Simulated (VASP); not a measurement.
# Hf (Im-3m) in VASP: single point with PBE

Aim: the single point of Hf with PBE.

Program: VASP 6.6.1. These are calculated values, not measurements. Logs are shortened: lines on timing, memory, paths and dates and some standing lists are left out, and cuts for length are marked.

## 1. The cell of the first run

Symmetry: Im-3m, No. 229, cubic system. The conventional cell has a = 3.630 Å, b = 3.630 Å, c = 3.630 Å, α = 90.00°, β = 90.00°, γ = 90.00°. Hf (site symmetry m-3m) has 14 Hf at 3.14 to 3.63 Å within 4.1 Å.

This isn't the form of Hf at room conditions, which is hcp.

## 2. Single point, PBE

The input, INCAR:

```
ALGO     = Normal         # electronic algorithm
EDIFF    = 1E-6           # SCF threshold, eV
ENCUT    = 500            # plane-wave cutoff, eV
GGA      = PE             # functional
GGA_COMPAT= False        
ISIF     = 2              # what is computed and relaxed
ISMEAR   = -1             # smearing method
LASPH    = True           # aspherical terms in the spheres
LCHARG   = False          # write CHGCAR
LREAL    = False          # projectors in reciprocal space
LWAVE    = False          # write WAVECAR
NBANDS   = 11             # bands
NELM     = 120            # most SCF steps
PREC     = Accurate       # precision mode
SIGMA    = 0.1            # smearing width, eV
```

The input, KPOINTS:

```
k-points
0
Gamma
  13 13 13
```

The input, POSCAR:

```
Hf
1.0
   -1.8152370000      1.8152370000      1.8152370000
    1.8152370000     -1.8152370000      1.8152370000
    1.8152370000      1.8152370000     -1.8152370000
Hf
1
Direct
    0.0000000000      0.0000000000      0.0000000000
```

Potentials or basis: VASP PAW PBE potentials, release 64 (Hf_pv).

Launch:

```console
$ cat potpaw_PBE.64/Hf_pv/POTCAR > POTCAR
$ mpirun -np 1 vasp_std > vasp.out
```

OUTCAR:

```text
EDIFF = 1E-6
   ENCUT = 500
   GGA = PE
   ISIF = 2
   ISMEAR = -1
   LASPH = True
   LREAL = False
   NELM = 120
   PREC = Accurate

 ion  position               nearest neighbor table
   1  0.000  0.000  0.000-

  LATTYP: Found a body centered cubic cell.
 ALAT       =     3.6304740000

  Lattice vectors:

 A1 = (  -1.8152370000,   1.8152370000,   1.8152370000)
 A2 = (   1.8152370000,  -1.8152370000,   1.8152370000)
 A3 = (   1.8152370000,   1.8152370000,  -1.8152370000)

Analysis of symmetry for initial positions (statically):
=====================================================================
 Subroutine PRICEL returns:
 Original cell was already a primitive cell.

 Routine SETGRP: Setting up the symmetry group for a
 body centered cubic supercell.

 Subroutine GETGRP returns: Found 48 space group operations
 (whereof 48 operations were pure point group operations)
 out of a pool of 48 trial point group operations.

The static configuration has the point symmetry O_h .

Analysis of symmetry for dynamics (positions and initial velocities):
=====================================================================
 Subroutine PRICEL returns:
 Original cell was already a primitive cell.

 Routine SETGRP: Setting up the symmetry group for a
 body centered cubic supercell.

 Subroutine GETGRP returns: Found 48 space group operations
 (whereof 48 operations were pure point group operations)
 out of a pool of 48 trial point group operations.

The dynamic configuration has the point symmetry O_h .

 Subroutine INISYM returns: Found 48 space group operations
 (whereof 48 operations are pure point group operations),
 and found     1 'primitive' translations

----------------------------------------------------------------------------------------

                                     Primitive cell

  volume of cell :      23.9254

  direct lattice vectors                    reciprocal lattice vectors
    -1.815237000  1.815237000  1.815237000     0.000000000  0.275446126  0.275446126
     1.815237000 -1.815237000  1.815237000     0.275446126  0.000000000  0.275446126
     1.815237000  1.815237000 -1.815237000     0.275446126  0.275446126  0.000000000

  length of vectors
     3.144082712  3.144082712  3.144082712     0.389539648  0.389539648  0.389539648

  position of ions in fractional coordinates (direct lattice)
     0.000000000  0.000000000  0.000000000

  ion indices of the primitive-cell ions
   primitive index   ion index
                 1           1

----------------------------------------------------------------------------------------

 KPOINTS: k-points

Automatic generation of k-mesh.
 Grid dimensions read from file:
 generate k-points for:   13   13   13

 Generating k-lattice:

  Cartesian coordinates                     Fractional coordinates (reciprocal lattice)
     0.000000000  0.021188164  0.021188164     0.076923077  0.000000000  0.000000000
     0.021188164  0.000000000  0.021188164     0.000000000  0.076923077  0.000000000
     0.021188164  0.021188164  0.000000000     0.000000000  0.000000000  0.076923077

  Length of vectors
     0.029964588  0.029964588  0.029964588

  Shift w.r.t. Gamma in fractional coordinates (k-lattice)
     0.000000000  0.000000000  0.000000000

 Subroutine IBZKPT returns following result:
 ===========================================

 Found     84 irreducible k-points:

 Following reciprocal coordinates:
            Coordinates               Weight
  0.000000  0.000000  0.000000      1.000000
  0.076923  0.000000  0.000000     12.000000
  0.153846  0.000000  0.000000     12.000000
  0.230769  0.000000  0.000000     12.000000
  0.307692  0.000000  0.000000     12.000000
  0.384615  0.000000  0.000000     12.000000
[... 16 lines left out ...]
  0.153846  0.076923  0.076923     24.000000
  0.230769  0.076923  0.076923     24.000000
 [... further k-points ...]
   k-points           NKPTS =     84   k-points in BZ     NKDIM =     84   number of bands    NBANDS=     11
   number of dos      NEDOS =    301   number of ions     NIONS =      1
   total plane-waves  NPLWV =  13824
   dimension x,y,z NGX =    24 NGY =   24 NGZ =   24
   dimension x,y,z NGXF=    48 NGYF=   48 NGZF=   48
   ions per type =               1
   NGX,Y,Z   is equivalent  to a cutoff of  12.69, 12.69, 12.69 a.u.
   NGXF,Y,Z  is equivalent  to a cutoff of  25.38, 25.38, 25.38 a.u.
 SYSTEM =  unknown system
   PREC   = accura    normal or accurate (medium, high low for compatibility)
   ISTART =      0    job   : 0-new  1-cont  2-samecut
   ICHARG =      2    charge: 1-file 2-atom 10-const
   ISPIN  =      1    spin polarized calculation?
   LNONCOLLINEAR =      F non collinear calculations
   LSORBIT =      F    spin-orbit coupling
   LASPH  =      T    aspherical Exc in radial PAW
   ENCUT  =  500.0 eV  36.75 Ry    6.06 a.u.   5.73  5.73  5.73*2*pi/ulx,y,z
   NELM   =    120;   NELMIN=  2; NELMDL= -5     # of ELM steps
   EDIFF  = 0.1E-05   stopping-criterion for ELM
   LREAL  =      F    real-space projection
   EDIFFG = 0.1E-04   stopping-criterion for IOM
   NSW    =      0    number of steps for IOM
   IBRION =     -1    ionic relax: 0-MD 1-quasi-New 2-CG
   NFREE  =      0    steps in history (QN), initial steepest desc. (CG)
   ISIF   =      2    stress and relaxation
   ISYM   =      2    0-nonsym 1-usesym 2-fastsym
   POTIM  = 0.5000    time-step for ionic-motion
   TEBEG  =    0.0;   TEEND  =   0.0 temperature during run
   PSTRESS=    0.0 pullay stress
   NELECT =      10.0000    total number of electrons
   NUPDOWN=      -1.0000    fix difference up-down
   EMIN   =  10.00;   EMAX   =-10.00  energy-range for DOS
   EFERMI =   0.00;   METHOD = LEGACY
   ISMEAR =    -1;   SIGMA  =   0.10  broadening in eV -4-tet -1-fermi 0-gaus
   EFERMI_NEDOS =   21; number of points for ismear=-14 and -15
   IALGO  =     38    algorithm
   IMIX   =      4    mixing-type and parameters
     AMIX     =   0.40;   BMIX     =  1.00
     AMIX_MAG =   1.60;   BMIX_MAG =  1.00
  volume/ion in A,a.u.               =      23.93       161.46
  Fermi-wavevector in a.u.,A,eV,Ry     =   1.224019  2.313061 20.384555  1.498223
  Thomas-Fermi vector in A             =   2.359109
   LORBIT       =      0    0 simple, 1 ext, 2 COOP (PROOUT), +10 PAW based schemes
   GGA     = PE    functional components
   LHFCALC =     F    Hartree Fock is set to
   AEXX    =    0.0000 exact exchange contribution
   IVDW    =     0    specifies the selected vdW correction
   LEPSILON=     F    determine dielectric tensor
   LRPA    =     F    only Hartree local field effects (RPA)
 non-spin polarized calculation
  energy-cutoff  :      500.00
  volume of cell :       23.93
 maximum number of plane-waves:       621
   NGX = 11   NGY = 11   NGZ = 11

 number of electron      10.0000000 magnetization

 number of electron       9.9999998 magnetization

 Free energy of the ion-electron system (eV)
  ---------------------------------------------------
  ext. energy  EPLUGINS =         0.00000000
  ---------------------------------------------------
  free energy    TOTEN  =        -9.74037561 eV

  energy without entropy =       -9.66891454  energy(sigma->0) =       -9.70464507

 E-fermi :   4.1384     XC(G=0): -10.9833

 val. band max:        4.1355104398   @ k =  -0.3846  -0.4615   0.0769
 cond. band min:       4.1662345992   @ k =   0.2308   0.2308   0.0000
 fundamental gap:      0.0307241593
 Fermi energy:         4.1384120687

 k-point     1 :       0.0000    0.0000    0.0000
  band No.  band energies     occupation
      1     -25.9639      2.00000
      2     -25.9639      2.00000
      3     -25.9639      2.00000
      4      -2.6824      2.00000
      5       5.6042      0.00000
      6       5.6042      0.00000
      7       5.6042      0.00000
      8       8.1943      0.00000
      9       8.1943      0.00000
     10      17.1005      0.00000
     11      17.1005      0.00000

 k-point     2 :       0.0769    0.0000    0.0000
  band No.  band energies     occupation
      1     -26.0033      2.00000
      2     -25.9764      2.00000
      3     -25.9640      2.00000
      4      -2.4804      2.00000
      5       5.4647      0.00000
      6       5.5471      0.00000
      7       5.8016      0.00000
      8       7.9803      0.00000
      9       8.1937      0.00000
     10      17.1463      0.00000
     11      17.2840      0.00000

 k-point     3 :       0.1538    0.0000    0.0000
  band No.  band energies     occupation
      1     -26.1109      2.00000
      2     -26.0110      2.00000
      3     -25.9642      2.00000
      4      -1.9032      2.00000
      5       5.1078      0.00012
      6       5.2870      0.00002
      7       6.3841      0.00000
      8       7.6748      0.00000
      9       8.2138      0.00000
     10      17.1416      0.00000
     11      17.6038      0.00000

 k-point     4 :       0.2308    0.0000    0.0000
  band No.  band energies     occupation
      1     -26.2591      2.00000
      2     -26.0593      2.00000
      3     -25.9646      2.00000
      4      -1.0452      2.00000
      5       4.6626      0.01053
      6       4.8092      0.00244
      7       7.3193      0.00000
      8       7.6752      0.00000
      9       8.2988      0.00000
     10      17.1338      0.00000
     11      17.2688      0.00000
[... 239 lines left out ...]
 k-point    22 :       0.0769    0.0769    0.0769
  band No.  band energies     occupation
      1     -26.1851      2.00000
      2     -25.9918      2.00000
      3     -25.9918      2.00000
      4      -1.5381      2.00000
      5       4.8939      0.00105
      6       4.8939      0.00105
      7       6.9723      0.00000
      8       7.9759      0.00000
      9       7.9759      0.00000
     10      17.1408      0.00000
     11      17.9040      0.00000

 k-point    23 :       0.1538    0.0769    0.0769
  band No.  band energies     occupation
      1     -26.3094      2.00000
      2     -26.0424      2.00000
      3     -25.9947      2.00000
      4      -0.6996      2.00000
      5       4.4387      0.09455
      6       4.4555      0.08055
      7       7.8812      0.00000
      8       8.0171      0.00000
      9       8.2699      0.00000
     10      17.1308      0.00000
     11      17.7538      0.00000

 k-point    24 :       0.2308    0.0769    0.0769
  band No.  band energies     occupation
      1     -26.4278      2.00000
      2     -26.1067      2.00000
      3     -25.9978      2.00000
      4       0.2600      2.00000
      5       4.0554      1.39255
      6       4.1188      1.09795
      7       8.0348      0.00000
      8       8.5337      0.00000
      9       9.2434      0.00000
     10      15.9306      0.00000
     11      16.5496      0.00000

 [... further k-points ...]
[... 5 lines left out ...]
  --------------------------------------------------------------------------------------
  -------------------------------------------------------------------------------------
  Total       -0.9483762     -0.9483762     -0.9483762     -0.0000000     -0.0000000      0.0000000
  in kB      -63.5084078    -63.5084078    -63.5084078     -0.0000000     -0.0000000      0.0000000
  external PRESSURE =     -63.5084078 kB  Pullay stress =       0.0000000 kB

 VOLUME and BASIS-vectors are now :
 -----------------------------------------------------------------------------
  energy-cutoff  :      500.00
  volume of cell :       23.93
      direct lattice vectors                 reciprocal lattice vectors
    -1.815237000  1.815237000  1.815237000     0.000000000  0.275446126  0.275446126
     1.815237000 -1.815237000  1.815237000     0.275446126  0.000000000  0.275446126
     1.815237000  1.815237000 -1.815237000     0.275446126  0.275446126  0.000000000

 POSITION                                       TOTAL-FORCE (eV/Angst)
 -----------------------------------------------------------------------------------
      0.00000      0.00000      0.00000        -0.000000     -0.000000      0.000000
 -----------------------------------------------------------------------------------
    total drift:                               -0.000000      0.000000      0.000000

  FREE ENERGIE OF THE ION-ELECTRON SYSTEM (eV)
  ---------------------------------------------------
  free  energy   TOTEN  =        -9.7403756136 eV

  energy  without entropy=       -9.6689145355  energy(sigma->0) =       -9.70464507
```

Run time: 12 s. Hardware: 1 thread of AMD EPYC 7R13 (Zen 3), shared host; peak memory 0.12 GiB.

Results:

```
Free energy            : -9.7404 eV
Pressure               : -6.4 GPa
Band gap on the k mesh : zero (bands 5 and 6 overlap by 2.12 eV)
```

Levels at points of the mesh, in eV from the Fermi level:
```tsv
k point	band 2	band 3	band 4	band 5	band 6	band 7	band 8	band 9
(0.00, 0.00, 0.00)	-30.10	-30.10	-6.82	1.47	1.47	1.47	4.06	4.06
```

Caveat: the cell stands under tension; spin-orbit coupling is left out, which moves the levels of the heavy elements.

The gap in the log of VASP goes by the Fermi energy; the results here count the filled bands.